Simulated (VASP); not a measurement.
# Ge3N4 (Fd-3m) in VASP: a series of runs

Runs on Ge3N4. Level: PBE. Tasks: relaxation of the atoms.

All numbers are computed with VASP 6.6.1; they aren't measurements. Logs are shortened: lines on timing, memory, paths and dates and some standing lists are left out, and cuts for length are marked.

### Step 1. The cell of the first run

The structure is cubic, space group Fd-3m (No. 227). Conventional cell: a = 8.253 Å, b = 8.253 Å, c = 8.253 Å, α = 90.00°, β = 90.00°, γ = 90.00°. Within 2.6 Å of Ge (site symmetry -3m) lie 6 N at 2.00 Å. Within 2.5 Å of Ge (site symmetry -43m) lie 4 N at 1.90 Å. Within 2.5 Å of N (site symmetry 3m) lie 4 Ge at 1.90 to 2.00 Å.

### Step 2. Relaxation of the atoms, PBE (10.04 Å³/atom)

Contents of INCAR:

```
SYSTEM = Ge3N4
  PREC = Accurate
  ENCUT = 520
  EDIFF = 1E-7
  ISMEAR = -1
  SIGMA = 0.02
  LREAL = .FALSE.
  LASPH = .TRUE.
  NELM = 120
  ALGO = Normal
  ISIF = 2
  LWAVE = .FALSE.
  LCHARG = .FALSE.
  GGA = PE
  IBRION = 2
  NSW = 80
  EDIFFG = -0.02
  GGA_COMPAT = .FALSE.
  NELMIN = 4
  KPAR = 4
```

Contents of KPOINTS:

```
Automatic mesh
0
G
  6 6 6
  0 0 0
```

Contents of POSCAR:

```
Ge3N4
1.0
    0.0000000000      4.1266662739      4.1266662739
    4.1266662739      0.0000000000      4.1266662739
    4.1266662739      4.1266662739      0.0000000000
Ge N
6 8
Direct
    0.1250000000      0.1250000000      0.1250000000
    0.6250000000      0.1250000000      0.1250000000
    0.1250000000      0.1250000000      0.6250000000
    0.1250000000      0.6250000000      0.1250000000
    0.5000000000      0.5000000000      0.5000000000
    0.7500000000      0.7500000000      0.7500000000
    0.8832000000      0.8832000000      0.8832000000
    0.8996000000      0.3668000000      0.3668000000
    0.8832000000      0.8832000000      0.3504000000
    0.3668000000      0.8996000000      0.3668000000
    0.3504000000      0.8832000000      0.8832000000
    0.3668000000      0.3668000000      0.3668000000
    0.8832000000      0.3504000000      0.8832000000
    0.3668000000      0.3668000000      0.8996000000
```

Potentials or basis: VASP PAW PBE potentials, release 64 (Ge_d, N).

Command:

```sh
$ cat potpaw_PBE.64/Ge_d/POTCAR potpaw_PBE.64/N/POTCAR > POTCAR
$ mpirun -np 4 vasp_std > vasp.out
```

OUTCAR:

```text
SYSTEM = Ge3N4
   PREC = Accurate
   ENCUT = 520
   EDIFF = 1E-7
   ISMEAR = -1
   LREAL = .FALSE.
   LASPH = .TRUE.
   NELM = 120
   ISIF = 2
   GGA = PE
   IBRION = 2
   NSW = 80
   EDIFFG = -0.02
   NELMIN = 4

 ion  position               nearest neighbor table
   1  0.125  0.125  0.125-   8 2.00   9 2.00  10 2.00  11 2.00  13 2.00  14 2.00   2 2.92   3 2.92
                             4 2.92   3 2.92   4 2.92   2 2.92
   2  0.625  0.125  0.125-   7 2.00  12 2.00  10 2.00   9 2.00  13 2.00  14 2.00   1 2.92   3 2.92
                             4 2.92   1 2.92   3 2.92   4 2.92
   3  0.125  0.125  0.625-   7 2.00  12 2.00  10 2.00  11 2.00   8 2.00  13 2.00   1 2.92   1 2.92
                             2 2.92   4 2.92   4 2.92   2 2.92
   4  0.125  0.625  0.125-   7 2.00  12 2.00   9 2.00  11 2.00   8 2.00  14 2.00   1 2.92   3 2.92
                             1 2.92   2 2.92   3 2.92   2 2.92
   5  0.500  0.500  0.500-   8 1.90  10 1.90  14 1.90  12 1.90
   6  0.750  0.750  0.750-   9 1.90  11 1.90  13 1.90   7 1.90
   7  0.883  0.883  0.883-   6 1.90   3 2.00   4 2.00   2 2.00
   8  0.900  0.367  0.367-   5 1.90   1 2.00   4 2.00   3 2.00
   9  0.883  0.883  0.350-   6 1.90   1 2.00   4 2.00   2 2.00
  10  0.367  0.900  0.367-   5 1.90   1 2.00   3 2.00   2 2.00
  11  0.350  0.883  0.883-   6 1.90   1 2.00   4 2.00   3 2.00
  12  0.367  0.367  0.367-   5 1.90   3 2.00   4 2.00   2 2.00
  13  0.883  0.350  0.883-   6 1.90   1 2.00   3 2.00   2 2.00
  14  0.367  0.367  0.900-   5 1.90   1 2.00   4 2.00   2 2.00

  LATTYP: Found a face centered cubic cell.
 ALAT       =     8.2533325478

  Lattice vectors:

 A1 = (   0.0000000000,   4.1266662739,   4.1266662739)
 A2 = (   4.1266662739,   0.0000000000,   4.1266662739)
 A3 = (   4.1266662739,   4.1266662739,   0.0000000000)

Analysis of symmetry for initial positions (statically):
=====================================================================
 Subroutine PRICEL returns:
 Original cell was already a primitive cell.

 Routine SETGRP: Setting up the symmetry group for a
 face centered cubic supercell.

 Subroutine GETGRP returns: Found 48 space group operations
 (whereof 24 operations were pure point group operations)
 out of a pool of 48 trial point group operations.

The static configuration has the point symmetry T_d .
 The point group associated with its full space group is O_h .

Analysis of symmetry for dynamics (positions and initial velocities):
=====================================================================
 Subroutine PRICEL returns:
 Original cell was already a primitive cell.

 Routine SETGRP: Setting up the symmetry group for a
 face centered cubic supercell.

 Subroutine GETGRP returns: Found 48 space group operations
 (whereof 24 operations were pure point group operations)
 out of a pool of 48 trial point group operations.

[... 110 lines left out ...]
   ISPIN  =      1    spin polarized calculation?
   LNONCOLLINEAR =      F non collinear calculations
   LSORBIT =      F    spin-orbit coupling
   LASPH  =      T    aspherical Exc in radial PAW
   ENCUT  =  520.0 eV  38.22 Ry    6.18 a.u.  10.85 10.85 10.85*2*pi/ulx,y,z
   NELM   =    120;   NELMIN=  4; NELMDL= -5     # of ELM steps
   EDIFF  = 0.1E-06   stopping-criterion for ELM
   LREAL  =      F    real-space projection
   EDIFFG = -.2E-01   stopping-criterion for IOM
   NSW    =     80    number of steps for IOM
   IBRION =      2    ionic relax: 0-MD 1-quasi-New 2-CG
   NFREE  =      1    steps in history (QN), initial steepest desc. (CG)
   ISIF   =      2    stress and relaxation
   ISYM   =      2    0-nonsym 1-usesym 2-fastsym
   POTIM  = 0.5000    time-step for ionic-motion
   TEBEG  =    0.0;   TEEND  =   0.0 temperature during run
   PSTRESS=    0.0 pullay stress
   NELECT =     124.0000    total number of electrons
   NUPDOWN=      -1.0000    fix difference up-down
   EMIN   =  10.00;   EMAX   =-10.00  energy-range for DOS
   EFERMI =   0.00;   METHOD = LEGACY
   ISMEAR =    -1;   SIGMA  =   0.02  broadening in eV -4-tet -1-fermi 0-gaus
   EFERMI_NEDOS =   21; number of points for ismear=-14 and -15
   IALGO  =     38    algorithm
   IMIX   =      4    mixing-type and parameters
     AMIX     =   0.40;   BMIX     =  1.00
     AMIX_MAG =   1.60;   BMIX_MAG =  1.00
  volume/ion in A,a.u.               =      10.04        67.75
  Fermi-wavevector in a.u.,A,eV,Ry     =   1.570144  2.967141 33.543137  2.465351
  Thomas-Fermi vector in A             =   2.671921
   LORBIT       =      0    0 simple, 1 ext, 2 COOP (PROOUT), +10 PAW based schemes
   GGA     = PE    functional components
   LHFCALC =     F    Hartree Fock is set to
   AEXX    =    0.0000 exact exchange contribution
   IVDW    =     0    specifies the selected vdW correction
   LEPSILON=     F    determine dielectric tensor
   LRPA    =     F    only Hartree local field effects (RPA)
 conjugate gradient relaxation of ions
 non-spin polarized calculation
  energy-cutoff  :      520.00
  volume of cell :      140.55
 maximum number of plane-waves:      3812
 NGX is ok and might be reduce to    48

--------------------------------------- Ionic step        1  -------------------------------------------

 number of electron     124.0000004 magnetization

 Free energy of the ion-electron system (eV)
  ---------------------------------------------------
  ext. energy  EPLUGINS =         0.00000000
  ---------------------------------------------------
  free energy    TOTEN  =       -92.74142987 eV

  energy without entropy =      -92.74142987  energy(sigma->0) =      -92.74142987

------------------------ aborting loop because EDIFF is reached ----------------------------------------

  FORCE on cell =-STRESS in cart. coord.  units (eV):
  Direction    XX          YY          ZZ          XY          YZ          ZX
  --------------------------------------------------------------------------------------
  -------------------------------------------------------------------------------------
  Total        4.2431227      4.2431227      4.2431227      0.0000000      0.0000000      0.0000000
  in kB       48.3691138     48.3691138     48.3691138      0.0000000      0.0000000      0.0000000
  external PRESSURE =      48.3691138 kB  Pullay stress =       0.0000000 kB
[... 83 lines left out ...]
--------------------------------------- Ionic step        3  -------------------------------------------

 number of electron     124.0000004 magnetization

 Free energy of the ion-electron system (eV)
  ---------------------------------------------------
  ext. energy  EPLUGINS =         0.00000000
  ---------------------------------------------------
  free energy    TOTEN  =       -92.74241426 eV

  energy without entropy =      -92.74241426  energy(sigma->0) =      -92.74241426

 E-fermi :   7.7022     XC(G=0): -12.3634

 val. band max:        7.2129435388   @ k =  -0.3333   0.3333   0.0000
 cond. band min:       9.3840486077   @ k =   0.0000   0.0000   0.0000
 fundamental gap:      2.1711050689
 Fermi energy:         7.7022320934

 k-point     1 :       0.0000    0.0000    0.0000
  band No.  band energies     occupation
      1     -17.0823      2.00000
      2     -17.0823      2.00000
      3     -17.0823      2.00000
      4     -17.0709      2.00000
      5     -17.0709      2.00000
      6     -17.0709      2.00000
[... 1262 lines left out ...]
  FREE ENERGIE OF THE ION-ELECTRON SYSTEM (eV)
  ---------------------------------------------------
  free  energy   TOTEN  =       -92.7424142601 eV

  energy  without entropy=      -92.7424142601  energy(sigma->0) =      -92.74241426

 reached required accuracy - stopping structural energy minimisation
```

OSZICAR:

```text
N       E                     dE             d eps       ncg     rms          rms(c)
DAV:   1     0.201441665795E+04    0.20144E+04   -0.50080E+04  3170   0.470E+03
DAV:   2     0.391414047239E+03   -0.16230E+04   -0.15446E+04  2376   0.125E+03
DAV:   3    -0.539377836619E+02   -0.44535E+03   -0.42653E+03  2562   0.323E+02
[... 25 lines left out ...]
DAV:   2    -0.927424391812E+02   -0.17883E-03   -0.22814E-03  3270   0.234E-01    0.302E-02
DAV:   3    -0.927424153194E+02    0.23862E-04   -0.54316E-05  3606   0.685E-02    0.158E-02
DAV:   4    -0.927424139464E+02    0.13729E-05   -0.32172E-05  3006   0.279E-02    0.465E-03
DAV:   5    -0.927424142576E+02   -0.31116E-06   -0.30506E-06  3310   0.139E-02    0.201E-03
DAV:   6    -0.927424142601E+02   -0.24847E-08   -0.11721E-07  1602   0.423E-03
   3 F= -.92742414E+02 E0= -.92742414E+02  d E =-.984387E-03
```

Run time: 2 min. Hardware: 4 MPI ranks of AMD EPYC 9755, shared host; peak memory 0.36 GiB.

Results:

| Item | Value |
| --- | --- |
| Free energy | -92.7424 eV |
| Energy gained by relaxing | 0.1 meV/atom |
| Ionic steps | 3 |
| Pressure after relaxing | 4.7 GPa |
| Band gap on the k mesh | 2.17 eV |

Forces in eV/Å, atoms in the order of the input:
```
Ge   0.000  0.000  0.000
Ge   0.000  0.000  0.000
Ge   0.000  0.000  0.000
Ge   0.000  0.000  0.000
Ge   0.000  0.000  0.000
Ge   0.000  0.000  0.000
N    0.001  0.001  0.001
N   -0.001  0.001  0.001
N   -0.001 -0.001  0.001
N    0.001 -0.001  0.001
N    0.001 -0.001 -0.001
N   -0.001 -0.001 -0.001
N   -0.001  0.001 -0.001
N    0.001  0.001 -0.001
```

Step by step:
| step | energy change (eV) | largest force (eV/Å) | pressure (GPa) |
| --- | --- | --- | --- |
| 1 | 0.0000 | 0.0926 | 4.84 |
| 2 | -0.0006 | 0.0626 | 4.66 |
| 3 | -0.0010 | 0.0021 | 4.73 |

Final structure:
```yaml
crystal:
  lattice:
    - [0.00000, 4.12667, 4.12667]
    - [4.12667, 0.00000, 4.12667]
    - [4.12667, 4.12667, 0.00000]
  atoms:
    - { symbol: Ge, position: [0.12500, 0.12500, 0.12500] }
    - { symbol: Ge, position: [0.62500, 0.12500, 0.12500] }
    - { symbol: Ge, position: [0.12500, 0.12500, 0.62500] }
    - { symbol: Ge, position: [0.12500, 0.62500, 0.12500] }
    - { symbol: Ge, position: [0.50000, 0.50000, 0.50000] }
    - { symbol: Ge, position: [0.75000, 0.75000, 0.75000] }
    - { symbol: N, position: [0.88301, 0.88301, 0.88301] }
    - { symbol: N, position: [0.89903, 0.36699, 0.36699] }
    - { symbol: N, position: [0.88301, 0.88301, 0.35097] }
    - { symbol: N, position: [0.36699, 0.89903, 0.36699] }
    - { symbol: N, position: [0.35097, 0.88301, 0.88301] }
    - { symbol: N, position: [0.36699, 0.36699, 0.36699] }
    - { symbol: N, position: [0.88301, 0.35097, 0.88301] }
    - { symbol: N, position: [0.36699, 0.36699, 0.89903] }
```

Levels at points of the mesh, in eV from the valence-band top:
| k point | band 58 | band 59 | band 60 | band 61 | band 62 | band 63 | band 64 | band 65 | band 66 | band 67 |
| --- | --- | --- | --- | --- | --- | --- | --- | --- | --- | --- |
| (0.00, 0.00, 0.00) | -0.30 | -0.30 | 0.00 | 0.00 | 0.00 | 2.17 | 2.21 | 2.21 | 2.21 | 2.78 |
| (0.50, 0.00, 0.00) | -0.68 | -0.68 | -0.57 | -0.09 | -0.09 | 3.69 | 3.83 | 4.86 | 4.86 | 5.23 |
| (0.50, 0.50, 0.00) | -1.77 | -0.96 | -0.96 | -0.15 | -0.15 | 4.90 | 4.90 | 5.63 | 5.63 | 6.10 |

A k mesh can miss the band edges.

### Step 3. Relaxation of the atoms, PBE (10.65 Å³/atom)

This run uses another cell than the first one, of 10.65 Å³/atom.

Contents of INCAR:

```
SYSTEM = Ge3N4
  ALGO = Normal
  EDIFF = 1E-7
  EDIFFG = -0.02
  ENCUT = 520
  GGA = PE
  GGA_COMPAT = .FALSE.
  IBRION = 2
  ISIF = 2
  ISMEAR = -1
  KPAR = 4
  LASPH = .TRUE.
  LCHARG = .FALSE.
  LREAL = .FALSE.
  LWAVE = .FALSE.
  NELM = 120
  NELMIN = 4
  NSW = 80
  PREC = Accurate
  SIGMA = 0.02
```

Contents of KPOINTS:

```
k-points
0
G
  6 6 6
  0 0 0
```

Changes to POSCAR since step 2:

```diff
@@ -2,5 +2,5 @@
 1.0
-    0.0000000000      4.1266662739      4.1266662739
-    4.1266662739      0.0000000000      4.1266662739
-    4.1266662739      4.1266662739      0.0000000000
+    0.0000000000      4.2092214011      4.2092214011
+    4.2092214011      0.0000000000      4.2092214011
+    4.2092214011      4.2092214011      0.0000000000
 Ge N
```

Potentials or basis: VASP PAW PBE potentials, release 64 (Ge_d, N).

Command:

```sh
$ cat potpaw_PBE.64/Ge_d/POTCAR potpaw_PBE.64/N/POTCAR > POTCAR
$ mpirun -np 4 vasp_std > vasp.out
```

It took 4.3 min on 4 MPI ranks of Oxide Virtual Turin-like, shared host; peak memory 0.39 GiB.

It converged, with:

```
Free energy               : -92.6623 eV
Energy gained by relaxing : 0.2 meV/atom
Ionic steps               : 3
Pressure after relaxing   : -7.3 GPa
Band gap on the k mesh    : 1.42 eV
```

The path:
| step | energy change (eV) | largest force (eV/Å) | pressure (GPa) |
| --- | --- | --- | --- |
| 1 | 0.0000 | 0.1477 | -7.52 |
| 2 | -0.0026 | 0.0570 | -7.27 |
| 3 | -0.0030 | 0.0002 | -7.34 |

Final structure:
```
Ge N
1.0
     0.00000    4.20922    4.20922
     4.20922    0.00000    4.20922
     4.20922    4.20922    0.00000
Ge N
6 8
Cartesian
  1.0523 1.0523 1.0523
  1.0523 3.1569 3.1569
  3.1569 3.1569 1.0523
  3.1569 1.0523 3.1569
  4.2092 4.2092 4.2092
  6.3138 6.3138 6.3138
  7.4381 7.4381 7.4381
  3.0849 5.3335 5.3335
  5.1895 5.1895 7.4381
  5.3335 3.0849 5.3335
  7.4381 5.1895 5.1895
  3.0849 3.0849 3.0849
  5.1895 7.4381 5.1895
  5.3335 5.3335 3.0849
```

Levels at points of the mesh, in eV from the valence-band top:
```csv
k point,band 59,band 60,band 61,band 62,band 63,band 64,band 65,band 66
"(0.00, 0.00, 0.00)",-0.30,0.00,0.00,0.00,1.42,2.01,2.01,2.01
"(0.50, 0.00, 0.00)",-0.66,-0.51,-0.09,-0.09,3.25,3.29,4.46,4.46
"(0.50, 0.50, 0.00)",-0.92,-0.92,-0.14,-0.14,4.38,4.38,5.21,5.21
```
